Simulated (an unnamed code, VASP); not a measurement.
# Two plane-wave programs on Cu8O7

```
Cu O
1.0
     4.68370   -3.42260    0.00000
     4.68370    3.42260    0.00000
    -0.85003    0.00000    5.05787
Cu O
8 7
Direct
  0.01983 0.25183 0.98559
  0.24260 0.01561 0.48748
  0.98439 0.75740 0.01252
  0.25652 0.51253 0.48613
  0.51600 0.24939 0.98284
  0.74817 0.98017 0.51441
  0.48747 0.74348 0.01387
  0.75061 0.48400 0.51716
  0.29576 0.23869 0.22595
  0.22290 0.29861 0.71148
  0.26138 0.73862 0.25000
  0.21466 0.78534 0.75000
  0.74620 0.25380 0.75000
  0.76131 0.70424 0.27405
  0.70139 0.77710 0.78852
```

Alike in both runs: functional LDA; k mesh 3 × 3 × 3; occupations fermi-dirac, width 0.05 eV; no spin polarisation.

The unnamed code relaxed the structure, and its values are those at the end. VASP's run is a single point on that final structure, the one shown.

|  | VASP | unnamed code |
| --- | --- | --- |
| version | VASP 6.6.1 | unnamed code |
| potentials or method | VASP PAW LDA potentials, release 64 (Cu, O) | scalar-relativistic, plane waves, PAW |
| plane-wave cutoff (eV) | 520 | 420 |
| valence electrons in the cell | 130 | 194 |

```tsv
	VASP	unnamed code	unnamed code less VASP
rms of the force components (eV/Å)	0.033	0.013	-0.0197
```

The unnamed code warns that its potentials were made for another functional, while VASP's fit it. LDA's correlation is that of Perdew and Zunger in VASP and of Perdew and Wang (1992) in the unnamed code. VASP's potentials hold 130 valence electrons a cell and the unnamed code's 194, so a difference there can come from the potentials and not from the codes.

The k mesh is coarse, so the values compare programs but aren't converged.

How long it took:

- unnamed code: 13 s of wall time on 4 threads of an Intel Xeon 6975P-C (Granite Rapids), started by `dft run input.yaml --threads 4 --pin off --max-ram 10240MiB --backend cpu --events-out ev --progress --plain --runs-dir out`.

Each time is that of a single run on a host shared with other jobs, which can slow it. The unnamed code's time covers its whole relaxation, of 6 steps. The unnamed code was a development build. These times show the scale of the cost.
